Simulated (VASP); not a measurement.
Here is a VASP 6.6.1 calculation.

The input INCAR:

```
SYSTEM = Sn
PREC = Accurate
ENCUT = 520
EDIFF = 1E-6
ISMEAR = 1
SIGMA = 0.3
LREAL = .False.
LASPH = .True.
NELM = 80
ALGO = Normal
ISIF = 2
LWAVE = .False.
LCHARG = .True.
GGA = PE
LELF = .True.
LVHAR = .True.
NBANDS = 21
```

KPOINTS

```
regular mesh
0
Gamma
  11 11 8
  0 0 0
```

The input POSCAR:

```
Sn
1.0
   -2.9773321013      2.9790067394      1.6030901642
    2.9790067394     -2.9773321013      1.6030901642
    2.9770686044      2.9770686044     -1.6000204610
Sn
2
Direct
    0.0000231878      0.9999768122      0.0000000000
    0.7499768122      0.2500231878      0.5000000000
```

Potentials or basis: VASP PAW PBE potentials, release 64 (Sn_d).

Launch:

```console
$ cat potpaw_PBE.64/Sn_d/POTCAR > POTCAR
$ mpirun -np 1 vasp_std > vasp.out
```

Question: Predict the band gap on the k mesh.

Answer: Zero (bands 14 and 15 overlap by 3.51 eV).

Question: What does it give for the pressure?

Answer: -0.1 GPa.

Caveat: spin-orbit coupling is left out, which moves the levels of the heavy elements.

Time and hardware: the PBE single point behind this (2 atoms in its input) took 1.8 min of wall time on one MPI rank of Intel Xeon 6975P-C (Granite Rapids). The host was shared with other jobs.
